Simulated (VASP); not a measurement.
# PtS2 in VASP: notebook

PtS2 is run at these levels: HSE06, PBE, r2SCAN; tasks: single point.

All numbers are computed with VASP 6.6.1; they aren't measurements. Logs are shortened: lines on timing, memory, paths and dates and some standing lists are left out, and cuts for length are marked.

## 1. The cell of the first run

The cell holds a slab with vacuum, 3 atoms: a = 3.538 Å, b = 3.538 Å, c = 29.685 Å, α = 90.00°, β = 90.00°, γ = 120.00°.

## 2. Single point, HSE06

Input file POSCAR:

```
PtS2
1.0
    3.5380032266      0.0000000000      0.0000000000
   -1.7690016133      3.0640006729      0.0000000000
    0.0000000000      0.0000000000     29.6849614792
Pt S
1 2
Direct
    0.0000000000      0.0000000000      0.3031838194
    0.3333333333      0.6666666667      0.3449445073
    0.6666666667      0.3333333333      0.2614231315
```

Input file INCAR.step1:

```
PREC     = Accurate       # precision mode
ENCUT    = 520            # plane-wave cutoff, eV
EDIFF    = 1E-5           # SCF threshold, eV
ISMEAR   = 0              # smearing method
SIGMA    = 0.01           # smearing width, eV
LREAL    = F              # projectors in reciprocal space
LASPH    = T              # aspherical terms in the spheres
NELM     = 80             # most SCF steps
ALGO     = Normal         # electronic algorithm
ISIF     = 2              # what is computed and relaxed
LWAVE    = T              # write WAVECAR
LCHARG   = F              # write CHGCAR
LDIPOL   = T            
IDIPOL   = 3            
DIPOL    = 0.5 0.5 0.303
NBANDS   = 18             # bands
GGA      = PE             # functional
```

Input file INCAR.step2:

```
PREC     = Accurate       # precision mode
ENCUT    = 520            # plane-wave cutoff, eV
EDIFF    = 1E-6           # SCF threshold, eV
ISMEAR   = 0              # smearing method
SIGMA    = 0.01           # smearing width, eV
LREAL    = F              # projectors in reciprocal space
LASPH    = T              # aspherical terms in the spheres
NELM     = 80             # most SCF steps
ALGO     = Normal         # electronic algorithm
ISIF     = 2              # what is computed and relaxed
LWAVE    = F              # write WAVECAR
LCHARG   = F              # write CHGCAR
LDIPOL   = T            
IDIPOL   = 3            
DIPOL    = 0.5 0.5 0.303
GGA      = PE             # functional
LHFCALC  = T              # exact exchange
HFSCREEN = 0.2079         # screening, 1/A
PRECFOCK = Normal       
NBANDS   = 18             # bands
ISTART   = 1
```

Input file KPOINTS:

```
Automatic mesh
0
Gamma
  6 6 1
```

Potentials or basis: VASP PAW PBE potentials, release 64 (Pt, S).

Launch:

```bash
$ cat potpaw_PBE.64/Pt/POTCAR potpaw_PBE.64/S/POTCAR > POTCAR
$ cp INCAR.step1 INCAR
$ mpirun -np 1 vasp_std > vasp.out
$ cp INCAR.step2 INCAR
$ mpirun -np 1 vasp_std > vasp.out
```

OUTCAR:

```text
PREC = Accurate
   ENCUT = 520
   EDIFF = 1E-6
   ISMEAR = 0
   LREAL = F
   LASPH = T
   NELM = 80
   ISIF = 2
   GGA = PE
   LHFCALC = T
   HFSCREEN = 0.2079
   PRECFOCK = Normal
   ISTART = 1

 ion  position               nearest neighbor table
   1  0.000  0.000  0.303-   3 2.39   2 2.39   3 2.39   2 2.39   3 2.39   2 2.39
   2  0.333  0.667  0.345-   1 2.39   1 2.39   1 2.39
   3  0.667  0.333  0.261-   1 2.39   1 2.39   1 2.39

  LATTYP: Found a hexagonal cell.
 ALAT       =     3.5380032266
 C/A-ratio  =     8.3903149822

  Lattice vectors:

 A1 = (   3.5380032266,   0.0000000000,   0.0000000000)
 A2 = (  -1.7690016133,   3.0640006729,   0.0000000000)
 A3 = (   0.0000000000,   0.0000000000,  29.6849614792)

Analysis of symmetry for initial positions (statically):
=====================================================================
 Subroutine PRICEL returns:
 Original cell was already a primitive cell.

 Routine SETGRP: Setting up the symmetry group for a
 hexagonal supercell.

 Subroutine GETGRP returns: Found 12 space group operations
 (whereof  6 operations were pure point group operations)
 out of a pool of 24 trial point group operations.

The static configuration has the point symmetry C_3v.
 The point group associated with its full space group is D_3d.

Analysis of symmetry for dynamics (positions and initial velocities):
=====================================================================
 Subroutine PRICEL returns:
 Original cell was already a primitive cell.

 Routine SETGRP: Setting up the symmetry group for a
 hexagonal supercell.

 Subroutine GETGRP returns: Found 12 space group operations
 (whereof  6 operations were pure point group operations)
 out of a pool of 24 trial point group operations.

The dynamic configuration has the point symmetry C_3v.
 The point group associated with its full space group is D_3d.

 Subroutine INISYM returns: Found 12 space group operations
 (whereof  6 operations are pure point group operations),
 and found     1 'primitive' translations

----------------------------------------------------------------------------------------

                                     Primitive cell

  volume of cell :     321.7982

  direct lattice vectors                    reciprocal lattice vectors
     3.538003227  0.000000000  0.000000000     0.282645305  0.163185343  0.000000000
    -1.769001613  3.064000673  0.000000000     0.000000000  0.326370686  0.000000000
     0.000000000  0.000000000 29.684961479     0.000000000  0.000000000  0.033687091

  length of vectors
     3.538003227  3.538003227 29.684961479     0.326370686  0.326370686  0.033687091

  position of ions in fractional coordinates (direct lattice)
     0.000000000  0.000000000  0.303183819
     0.333333333  0.666666667  0.344944507
     0.666666667  0.333333333  0.261423132

  ion indices of the primitive-cell ions
   primitive index   ion index
                 1           1
                 2           2
                 3           3

----------------------------------------------------------------------------------------

 KPOINTS: Automatic mesh

Automatic generation of k-mesh.
 Grid dimensions read from file:
 generate k-points for:    6    6    1

 Generating k-lattice:

  Cartesian coordinates                     Fractional coordinates (reciprocal lattice)
     0.047107551  0.027197557  0.000000000     0.166666667 -0.000000000  0.000000000
     0.000000000  0.054395114  0.000000000     0.000000000  0.166666667  0.000000000
     0.000000000  0.000000000  0.033687091     0.000000000  0.000000000  1.000000000

  Length of vectors
     0.054395114  0.054395114  0.033687091

  Shift w.r.t. Gamma in fractional coordinates (k-lattice)
     0.000000000  0.000000000  0.000000000

 Subroutine IBZKPT returns following result:
 ===========================================

 Found      7 irreducible k-points:

 Following reciprocal coordinates:
            Coordinates               Weight
  0.000000  0.000000  0.000000      1.000000
  0.166667 -0.000000  0.000000      6.000000
  0.333333 -0.000000  0.000000      6.000000
  0.500000  0.000000  0.000000      3.000000
  0.166667  0.166667  0.000000      6.000000
  0.333333  0.166667  0.000000     12.000000
  0.333333  0.333333  0.000000      2.000000
   k-points           NKPTS =      7   k-points in BZ     NKDIM =     36   number of bands    NBANDS=     18
   number of dos      NEDOS =    301   number of ions     NIONS =      3
   total plane-waves  NPLWV = 175616
   dimension x,y,z NGX =    28 NGY =   28 NGZ =  224
   dimension x,y,z NGXF=    56 NGYF=   56 NGZF=  448
   ions per type =               1   2
   NGX,Y,Z   is equivalent  to a cutoff of  13.16, 13.16, 12.54 a.u.
   NGXF,Y,Z  is equivalent  to a cutoff of  26.31, 26.31, 25.09 a.u.
 SYSTEM =  unknown system
   PREC   = accura    normal or accurate (medium, high low for compatibility)
   ISTART =      1    job   : 0-new  1-cont  2-samecut
   ICHARG =      0    charge: 1-file 2-atom 10-const
   ISPIN  =      1    spin polarized calculation?
   LNONCOLLINEAR =      F non collinear calculations
   LSORBIT =      F    spin-orbit coupling
   LASPH  =      T    aspherical Exc in radial PAW
   ENCUT  =  520.0 eV  38.22 Ry    6.18 a.u.   6.58  6.58 55.19*2*pi/ulx,y,z
   NELM   =     80;   NELMIN=  2; NELMDL=  0     # of ELM steps
   EDIFF  = 0.1E-05   stopping-criterion for ELM
   LREAL  =      F    real-space projection
   EDIFFG = 0.1E-04   stopping-criterion for IOM
   NSW    =      0    number of steps for IOM
   IBRION =     -1    ionic relax: 0-MD 1-quasi-New 2-CG
   NFREE  =      0    steps in history (QN), initial steepest desc. (CG)
   ISIF   =      2    stress and relaxation
   ISYM   =      3    0-nonsym 1-usesym 2-fastsym
   POTIM  = 0.5000    time-step for ionic-motion
   TEBEG  =    0.0;   TEEND  =   0.0 temperature during run
   PSTRESS=    0.0 pullay stress
   NELECT =      22.0000    total number of electrons
   NUPDOWN=      -1.0000    fix difference up-down
   EMIN   =  10.00;   EMAX   =-10.00  energy-range for DOS
   EFERMI =   0.00;   METHOD = LEGACY
   ISMEAR =     0;   SIGMA  =   0.01  broadening in eV -4-tet -1-fermi 0-gaus
   EFERMI_NEDOS =   21; number of points for ismear=-14 and -15
   IALGO  =     38    algorithm
   IMIX   =      1    mixing-type and parameters
     AMIX     =   0.40;   BMIX     =  1.00
     AMIX_MAG =   1.60;   BMIX_MAG =  1.00
  volume/ion in A,a.u.               =     107.27       723.87
  Fermi-wavevector in a.u.,A,eV,Ry     =   0.669403  1.264989  6.096782  0.448101
  Thomas-Fermi vector in A             =   1.744608
   LORBIT       =      0    0 simple, 1 ext, 2 COOP (PROOUT), +10 PAW based schemes
   GGA     = PE    functional components
   LHFCALC =     T    Hartree Fock is set to
   PRECFOCK=normal    Normal, Fast or Accurate (Low or Medium for compatibility)
   ENCUT4O =  -1.0   cutoff for four orbital integrals eV
   NKREDX  =     1    reduce k-point grid by
   NKREDY  =     1    reduce k-point grid by
   NKREDZ  =     1    reduce k-point grid by
   AEXX    =    0.2500 exact exchange contribution
   HFSCREEN=    0.2079 screening length (either q_TF or 0.3 A-1)
   HFSCREENC=   0.2079 screening length for correlation (either q_TF or 0.3 A-1)
   ENCUTFOCK=  -1.0 apply spherical cutoff to Coloumb kernel
   IVDW    =     0    specifies the selected vdW correction
   LEPSILON=     F    determine dielectric tensor
   LRPA    =     F    only Hartree local field effects (RPA)
 non-spin polarized calculation
 Gauss-broadening in eV      SIGMA  =   0.01
  energy-cutoff  :      520.00
  volume of cell :      321.80
 maximum number of plane-waves:      8739
 NGX is ok and might be reduce to    28
  NGX = 20; NGY = 20; NGZ =168

 number of electron      22.0000000 magnetization

 dipolmoment           0.000000      0.000000     -0.000019 electrons x Angstroem

 Free energy of the ion-electron system (eV)
  ---------------------------------------------------
  ext. energy  EPLUGINS =         0.00000000
  ---------------------------------------------------
  free energy    TOTEN  =       -18.69481144 eV

  energy without entropy =      -18.69481144  energy(sigma->0) =      -18.69481144

 E-fermi :  -4.8967     XC(G=0):  -1.8231

 val. band max:       -4.9470637899   @ k =   0.1667   0.1667   0.0000
 cond. band min:      -2.0157825401   @ k =   0.1667  -0.0000   0.0000
 fundamental gap:      2.9312812498
 Fermi energy:        -4.8967296984

 k-point     1 :       0.0000    0.0000    0.0000
  band No.  band energies     occupation
      1     -20.3316      2.00000
      2     -17.9091      2.00000
      3     -10.9911      2.00000
      4     -10.9911      2.00000
      5     -10.9087      2.00000
      6      -8.4650      2.00000
[... 10 lines left out ...]
     17       2.2710      0.00000
     18       2.5971      0.00000

 k-point     2 :       0.1667   -0.0000    0.0000
  band No.  band energies     occupation
      1     -19.9580      2.00000
      2     -17.9871      2.00000
      3     -10.9890      2.00000
      4     -10.7493      2.00000
      5     -10.5625      2.00000
      6      -8.9328      2.00000
[... 10 lines left out ...]
     17       2.9724      0.00000
     18       3.2495      0.00000

 k-point     3 :       0.3333   -0.0000    0.0000
  band No.  band energies     occupation
      1     -19.0638      2.00000
      2     -18.1332      2.00000
      3     -11.2063      2.00000
      4     -10.3925      2.00000
      5     -10.0342      2.00000
      6      -9.5410      2.00000
[... 10 lines left out ...]
     17       3.9498      0.00000
     18       4.0860      0.00000

 k-point     4 :       0.5000    0.0000    0.0000
  band No.  band energies     occupation
      1     -18.5597      2.00000
      2     -18.1232      2.00000
      3     -11.9718      2.00000
      4     -10.3592      2.00000
      5      -9.5726      2.00000
      6      -9.0325      2.00000
[... 10 lines left out ...]
     17       5.1948      0.00000
     18       5.6921      0.00000

 k-point     5 :       0.1667    0.1667    0.0000
  band No.  band energies     occupation
      1     -19.3097      2.00000
      2     -18.1044      2.00000
      3     -10.8376      2.00000
      4     -10.5795      2.00000
      5     -10.1270      2.00000
      6      -9.3231      2.00000
[... 10 lines left out ...]
     17       3.5953      0.00000
     18       3.8098      0.00000

 k-point     6 :       0.3333    0.1667    0.0000
  band No.  band energies     occupation
      1     -18.5223      2.00000
      2     -18.1863      2.00000
      3     -11.4209      2.00000
      4     -10.5551      2.00000
      5      -9.7005      2.00000
      6      -9.1589      2.00000
[... 10 lines left out ...]
     17       5.0191      0.00000
     18       5.2983      0.00000

 k-point     7 :       0.3333    0.3333    0.0000
  band No.  band energies     occupation
      1     -18.2167      2.00000
      2     -18.2167      2.00000
      3     -10.7392      2.00000
      4     -10.6736      2.00000
      5     -10.6735      2.00000
      6      -8.7875      2.00000
[... 10 lines left out ...]
     17       5.6342      0.00000
     18       5.8366      0.00000

------------------------ aborting loop because EDIFF is reached ----------------------------------------

 vacuum level on the upper side and lower side of the slab       (xc-potential included)        -0.004        -0.004

  FORCE on cell =-STRESS in cart. coord.  units (eV):
  Direction    XX          YY          ZZ          XY          YZ          ZX
  --------------------------------------------------------------------------------------
  -------------------------------------------------------------------------------------
  Total       -1.0226430     -1.0226430     -0.8636979      0.0000000     -0.0000000      0.0000000
  in kB       -5.0915625     -5.0915625     -4.3002020      0.0000000     -0.0000000      0.0000000
  external PRESSURE =      -4.8277757 kB  Pullay stress =       0.0000000 kB

 VOLUME and BASIS-vectors are now :
 -----------------------------------------------------------------------------
  energy-cutoff  :      520.00
  volume of cell :      321.80
      direct lattice vectors                 reciprocal lattice vectors
     3.538003227  0.000000000  0.000000000     0.282645305  0.163185343  0.000000000
    -1.769001613  3.064000673  0.000000000     0.000000000  0.326370686  0.000000000
     0.000000000  0.000000000 29.684961479     0.000000000  0.000000000  0.033687091

 POSITION                                       TOTAL-FORCE (eV/Angst)
 -----------------------------------------------------------------------------------
      0.00000      0.00000      9.00000         0.000000     -0.000000     -0.000000
     -0.00000      2.04267     10.23966         0.000000      0.000000     -0.334438
      1.76900      1.02133      7.76034        -0.000000      0.000000      0.334438
 -----------------------------------------------------------------------------------
    total drift:                               -0.000000      0.000000     -0.000315

  FREE ENERGIE OF THE ION-ELECTRON SYSTEM (eV)
  ---------------------------------------------------
  free  energy   TOTEN  =       -18.6948114407 eV

  energy  without entropy=      -18.6948114407  energy(sigma->0) =      -18.69481144

 vacuum level on the upper side and lower side of the slab         2.077         2.077
```

It took 23 min on 1 thread of Intel Xeon Platinum 8488C (Sapphire Rapids), shared host; peak memory 0.6 GiB.

Results:

```
Free energy            : -18.6948 eV
Largest force          : 0.334 eV/Å
Band gap on the k mesh : 2.93 eV, indirect (least direct gap 2.99 eV)
```

Forces in eV/Å, atoms in the order of the input:
```
Pt   0.000  0.000  0.000
S    0.000  0.000 -0.334
S    0.000  0.000  0.334
```

Caveat: the PAW data sets were made with another functional, which shifts forces and pressure a little; spin-orbit coupling is left out, which moves the levels of the heavy elements.

[end of part 1 of 2]
